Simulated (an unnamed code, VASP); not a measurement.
**Li2S in VASP and in the unnamed code**

```
Li S
1.0
     0.00000    2.83517    2.83517
     2.83517    0.00000    2.83517
     2.83517    2.83517    0.00000
Li S
2 1
Direct
  0.75000 0.75000 0.75000
  0.25000 0.25000 0.25000
  0.00000 0.00000 0.00000
```

Alike in both runs: task relaxation of cell and atoms; functional LDA; k mesh 6 × 6 × 6; occupations gaussian, width 0.02 eV; no spin polarisation.

```csv
,VASP,unnamed code
version,VASP 6.6.1,unnamed code
potentials or method,"VASP PAW LDA potentials, release 64 (Li_sv, S)","scalar-relativistic, plane waves, PAW"
plane-wave cutoff (eV),750,420
valence electrons in the cell,12,12
```

|  | VASP | unnamed code | unnamed code less VASP |
| --- | --- | --- | --- |
| gap on the k mesh at the Fermi level, each at its own relaxed structure (eV) | 3.11 | 3.12 | 0.000 |
| relaxed volume (Å³/atom) | 14.35 | 14.37 | +0.019 |
| relaxed length of the cell vector where the two differ most in proportion (Å) | 3.934 | 3.936 | +0.0017 |

The unnamed code warns that its potentials were made for another functional, while VASP's fit it. LDA's correlation is that of Perdew and Zunger in VASP and of Perdew and Wang (1992) in the unnamed code.

Run times:

|  | VASP | unnamed code |
| --- | --- | --- |
| wall time | not given | 1.3 s |
| run on | 1 core | 4 threads |
| processor | Intel Xeon Platinum 8259CL (Skylake/Cascade Lake) | Arm Neoverse V1 |
| launch command | `mpirun -np 1 vasp_std > vasp.out` | `dft run input.yaml --threads 4 --pin off --max-ram 10240MiB --backend cpu --events-out ev --progress --plain --runs-dir out` |

Each run was timed once on a shared host, so it is rough. The unnamed code's time covers its whole relaxation, of 5 steps. The unnamed code was a development build.
